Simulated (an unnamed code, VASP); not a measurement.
# Al16HRu16 in VASP and in the unnamed code

```xyz
33
Lattice="0.0000 6.0069 6.0069 6.0069 0.0000 6.0069 6.0069 6.0069 0.0000" Properties=species:S:1:pos:R:3 pbc="T T T"
Al   -0.0025    0.0047    0.0059
Al    2.9838    3.0180    3.0113
Al    2.9841    3.0183   -0.0054
Al    6.0047    6.0113    3.0009
Al    2.9996   -0.0117    3.0213
Al    6.0044    2.9969    6.0160
Al    6.0042    3.0081    3.0060
Al    9.0088    5.9956    5.9923
Al   -0.0022    2.9967    2.9966
Al    3.0003    5.9952    5.9919
Al    3.0023    5.9951    3.0214
Al    6.0042    9.0142    6.0075
Al    3.0175    3.0178    6.0015
Al    6.0050    5.9599    9.1109
Al    6.0042    5.9592    5.9079
Al    9.0246    9.0248    9.0184
Ru    1.5167    1.4958    1.5028
Ru    4.5027    4.4901    4.4933
Ru    4.5010    4.5101    1.5032
Ru    7.5074    7.5131    4.5061
Ru    4.5014    1.5060    4.5067
Ru    7.4962    4.5183    7.5098
Ru    7.5061    4.4904    4.4933
Ru   10.4928    7.5027    7.5101
Ru    1.4986    4.4908    4.5196
Ru    4.4454    7.5223    7.5103
Ru    4.5013    7.5133    4.5060
Ru    7.5079   10.5170    7.5099
Ru    4.5126    4.5181    7.5103
Ru    7.5075    7.5130   10.5140
Ru    7.5626    7.5226    7.5107
Ru   10.5101   10.4977   10.5263
H     6.0036    6.8985    7.5097
```

Alike in both runs: functional PBE; k mesh 2 × 2 × 2; occupations methfessel-paxton of order 1, width 0.1 eV; no spin polarisation.

The unnamed code relaxed the structure, and its values are those at the end. VASP's run is a single point on that final structure, the one shown.

```csv
,VASP,unnamed code
version,VASP 6.6.1,unnamed code
potentials or method,"VASP PAW PBE potentials, release 64 (Al, Ru_pv, H)",plane-wave PAW DFT
plane-wave cutoff (eV),520,420
valence electrons in the cell,273,305
```

|  | VASP | unnamed code | unnamed code less VASP |
| --- | --- | --- | --- |
| rms of the force components (eV/Å) | 0.004 | 0.005 | +0.0007 |

VASP's potentials hold 273 valence electrons a cell and the unnamed code's 305, so a difference there can come from the potentials and not from the codes.

The k mesh is coarse, so the values compare programs but aren't converged.

Run times:

|  | VASP | unnamed code |
| --- | --- | --- |
| wall time | not given | 11 s |
| run on | 1 MPI rank | 8 threads |
| processor | AMD EPYC 7R13 (Zen 3) | Intel Xeon Platinum 8488C (Sapphire Rapids) |
| GPUs | 1 NVIDIA H100 GPU | none |
| launch command | `mpirun -np 1 vasp_std > vasp.out` | `dft run input.yaml --threads 8 --pin off --max-ram 18841MiB --backend cpu --events-out ev --progress --plain --runs-dir out` |

Each run was timed once on a shared host, so it is rough. The unnamed code's time covers its whole relaxation, of 4 steps. The unnamed code was a development build. These times show the scale of the cost.
